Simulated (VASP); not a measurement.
# BN (P6_3/mmc) in VASP: vibrations by perturbation theory with LDA

Aim: the vibrations by perturbation theory of BN with LDA.

Everything below comes from runs of VASP 6.6.1. Logs are shortened: lines on timing, memory, paths and dates and some standing lists are left out, and cuts for length are marked.

## (1) The cell of the first run

It takes space group P6_3/mmc (No. 194, hexagonal). Conventional cell: a = 2.498 Å, b = 2.498 Å, c = 6.636 Å, α = 90.00°, β = 90.00°, γ = 120.00°. B (site symmetry -6m2) has 3 N at 1.44 Å within 1.9 Å. Within 1.9 Å of N (site symmetry -6m2) lie 3 B at 1.44 Å.

## (2) Vibrations by perturbation theory, LDA

INCAR reads:

```
PREC = Accurate
ENCUT = 600
EDIFF = 1E-8
ISMEAR = 0
SIGMA = 0.01
LREAL = F
LASPH = T
NELM = 120
ALGO = Normal
ISIF = 2
LWAVE = F
LCHARG = F
GGA = CA
IBRION = 8
NSW = 1
GGA_COMPAT = F
```

KPOINTS reads:

```
Automatic mesh
0
Gamma
  8 8 3
```

POSCAR reads:

```
BN
1.0
    2.4982400000      0.0000000000      0.0000000000
   -1.2491200000      2.1635390000      0.0000000000
    0.0000000000      0.0000000000      6.6357000000
B N
2 2
Direct
    0.3333333333      0.6666666667      0.2500000000
    0.6666666667      0.3333333333      0.7500000000
    0.3333333333      0.6666666667      0.7500000000
    0.6666666667      0.3333333333      0.2500000000
```

Potentials or basis: VASP PAW LDA potentials, release 64 (B, N).

Command:

```bash
> cat potpaw_LDA.64/B/POTCAR potpaw_LDA.64/N/POTCAR > POTCAR
> mpirun -np 1 vasp_std > vasp.out
```

OUTCAR:

```text
PREC = Accurate
   ENCUT = 600
   EDIFF = 1E-8
   ISMEAR = 0
   LREAL = F
   LASPH = T
   NELM = 120
   ISIF = 2
   GGA = CA
   IBRION = 8
   NSW = 1

 ion  position               nearest neighbor table
   1  0.333  0.667  0.250-   4 1.44   4 1.44   4 1.44
   2  0.667  0.333  0.750-   3 1.44   3 1.44   3 1.44
   3  0.333  0.667  0.750-   2 1.44   2 1.44   2 1.44
   4  0.667  0.333  0.250-   1 1.44   1 1.44   1 1.44

  LATTYP: Found a hexagonal cell.
 ALAT       =     2.4982400000
 C/A-ratio  =     2.6561499296

  Lattice vectors:

 A1 = (   2.4982400000,   0.0000000000,   0.0000000000)
 A2 = (  -1.2491200000,   2.1635390000,   0.0000000000)
 A3 = (   0.0000000000,   0.0000000000,   6.6357000000)

Analysis of symmetry for initial positions (statically):
=====================================================================
 Subroutine PRICEL returns:
 Original cell was already a primitive cell.

 Routine SETGRP: Setting up the symmetry group for a
 hexagonal supercell.

 Subroutine GETGRP returns: Found 24 space group operations
 (whereof 12 operations were pure point group operations)
 out of a pool of 24 trial point group operations.

The static configuration has the point symmetry D_3d.
 The point group associated with its full space group is D_6h.

Analysis of symmetry for dynamics (positions and initial velocities):
=====================================================================
 Subroutine PRICEL returns:
 Original cell was already a primitive cell.

 Routine SETGRP: Setting up the symmetry group for a
 hexagonal supercell.

 Subroutine GETGRP returns: Found 24 space group operations
 (whereof 12 operations were pure point group operations)
[... 488 lines left out ...]
  FREE ENERGIE OF THE ION-ELECTRON SYSTEM (eV)
  ---------------------------------------------------
  free  energy   TOTEN  =       -38.5816968953 eV

  energy  without entropy=      -38.5816968953  energy(sigma->0) =      -38.58169690

[... ionic steps 2 to 9 ...]

--------------------------------------- Ionic step       10  -------------------------------------------

------------------------ aborting loop because EDIFF is reached ----------------------------------------

[... ionic steps 11 to 11 ...]

--------------------------------------- Ionic step       12  -------------------------------------------

 Free energy of the ion-electron system (eV)
  ---------------------------------------------------
  ---------------------------------------------------
  free energy    TOTEN  =        -0.26502311 eV

  energy without entropy =       -0.26502311

------------------------ aborting loop because EDIFF is reached ----------------------------------------

 INTERNAL STRAIN TENSOR  FOR ION    3  DIRECTION 3   (eV/Angst):
 -----------------------------------------------------------------------------
     0.00066  0.00000  0.00000
     0.00000  0.00066 -0.00000
     0.00000  0.00000 -0.00012

 INTERNAL STRAIN TENSOR FOR ION    4 for displacements in x,y,z  (eV/Angst):
          X           Y           Z          XY          YZ          ZX
  --------------------------------------------------------------------------------
  x     0.00000    -0.00000     0.00000    12.68516     0.00000     0.00000
  y    12.68516   -12.68516     0.00000     0.00000     0.00000     0.00000
  z    -0.00000     0.00000     0.00000     0.00000    -0.00000     0.00000

 SECOND DERIVATIVES (NOT SYMMETRIZED)
 ------------------------------------
               1X          1Y          1Z          2X          2Y          2Z          3X          3Y          3Z          4X          4Y          4Z
  1X   -41.625138    0.000000    0.000000    0.012927    0.000000    0.000000    0.003807   -0.000000    0.000000   41.608404    0.000000    0.000000
  1Y     0.000000  -41.625126    0.000000   -0.000000    0.012927    0.000000   -0.000000    0.003807    0.000000    0.000000   41.608393    0.000000
  1Z     0.000000    0.000000  -13.925274    0.000000    0.000000    0.976256    0.000000   -0.000000   -0.849748   -0.000000    0.000000   13.798766
  2X     0.012927    0.000000    0.000000  -41.625138    0.000000    0.000000   41.608404    0.000000    0.000000    0.003807   -0.000000    0.000000
  2Y    -0.000000    0.012927    0.000000    0.000000  -41.625126    0.000000    0.000000   41.608393    0.000000   -0.000000    0.003807    0.000000
  2Z     0.000000    0.000000    0.976256    0.000000    0.000000  -13.925274   -0.000000    0.000000   13.798766    0.000000   -0.000000   -0.849748
  3X     0.007033    0.000000    0.000000   41.613724    0.000000    0.000000  -41.684071    0.000000    0.000000    0.063314    0.000000    0.000000
  3Y    -0.000000    0.007033    0.000000    0.000000   41.613712    0.000000    0.000000  -41.684059    0.000000    0.000000    0.063314    0.000000
  3Z     0.000000    0.000000   -0.847437    0.000000    0.000000   13.800705   -0.000000    0.000000  -14.097466   -0.000000   -0.000000    1.144198
  4X    41.613724    0.000000    0.000000    0.007033    0.000000    0.000000    0.063314    0.000000    0.000000  -41.684071    0.000000    0.000000
  4Y     0.000000   41.613712    0.000000   -0.000000    0.007033    0.000000    0.000000    0.063314    0.000000    0.000000  -41.684059    0.000000
  4Z     0.000000    0.000000   13.800705    0.000000    0.000000   -0.847437   -0.000000   -0.000000    1.144198   -0.000000    0.000000  -14.097466

 Eigenvectors and eigenvalues of the dynamical matrix
 ----------------------------------------------------

   1 f  =   40.845063 THz   256.637099 2PiTHz 1362.444645 cm-1   168.921531 meV
             X         Y         Z           dx          dy          dz
     -0.000000  1.442359  1.658925    -0.530928   -0.000000    0.000000
      1.249120  0.721180  4.976775     0.530928    0.000000    0.000000
     -0.000000  1.442359  4.976775    -0.467028   -0.000000   -0.000000
      1.249120  0.721180  1.658925     0.467028    0.000000    0.000000
[... 71 lines left out ...]
  12 f/i=    0.002079 THz     0.013061 2PiTHz    0.069339 cm-1     0.008597 meV
             X         Y         Z           dx          dy          dz
     -0.000000  1.442359  1.658925    -0.459321    0.083115    0.000000
      1.249120  0.721180  4.976775    -0.459321    0.083115    0.000000
     -0.000000  1.442359  4.976775    -0.522658    0.094577    0.000000
      1.249120  0.721180  1.658925    -0.522658    0.094577    0.000000

--------------------------------------------------------------------------------------------------------

 ELASTIC MODULI CONTR FROM IONIC RELAXATION (kBar)
 Direction    XX          YY          ZZ          XY          YZ          ZX
 --------------------------------------------------------------------------------
 XX        -418.5586    418.5585     -0.0000      0.0000      0.0000      0.0000
 YY         418.5585   -418.5584      0.0000     -0.0000     -0.0000      0.0000
 ZZ          -0.0000      0.0000     -0.0000     -0.0000      0.0000      0.0000
 XY           0.0000     -0.0000     -0.0000   -418.5585      0.0000      0.0000
 YZ           0.0000     -0.0000      0.0000      0.0000     -0.0000      0.0000
 ZX           0.0000      0.0000      0.0000      0.0000      0.0000      0.0000
 --------------------------------------------------------------------------------
```

stdout:

```text
POSCAR found type information on POSCAR B N
 POSCAR found :  2 types and       4 ions
 scaLAPACK will be used
 LDA part: xc-table for (Slater(with rela. corr.)+CA(PZ))
 , standard interpolation
 POSCAR, INCAR and KPOINTS ok, starting setup
 FFT: planning ... GRIDC
 FFT: planning ... GRID_SOFT
 FFT: planning ... GRID
 WAVECAR not read
 entering main loop
 Linear response reoptimize wavefunctions to high precision
 Linear response DOF=           4
 Linear response progress:
 first order change of Fermi-energy  -0.35972E-03
 force on displaced ion       1 direction 1 : -41.625  -0.000   0.000
 Linear response progress:
 first order change of Fermi-energy  -0.55493E-03
 force on displaced ion       1 direction 3 :   0.000  -0.000 -13.925
 Linear response progress:
 first order change of Fermi-energy   0.19550E-04
 force on displaced ion       3 direction 1 : -41.684  -0.010   0.000
 Linear response progress:
 first order change of Fermi-energy  -0.39172E-03
 force on displaced ion       3 direction 3 :  -0.000  -0.000 -14.097
 Linear response finished
```

Wall time 2.8 min (1 thread of Intel Xeon 8481C, shared host); peak memory 0.22 GiB.

Results:

```yaml
Highest_phonon_frequency_at_Γ_LO-TO_splitting_left_out: 1362 cm⁻¹
```

Phonon frequencies in cm⁻¹ (negative: imaginary):
```csv
q point,frequencies
"(0.000, 0.000, 0.000)",0 0 0 44 44 96 760 813 1362 1362 1362 1362
```

Caveat: the k points lie up to 0.36 Å⁻¹ apart; the cell stands under pressure or tension, which shifts response properties.
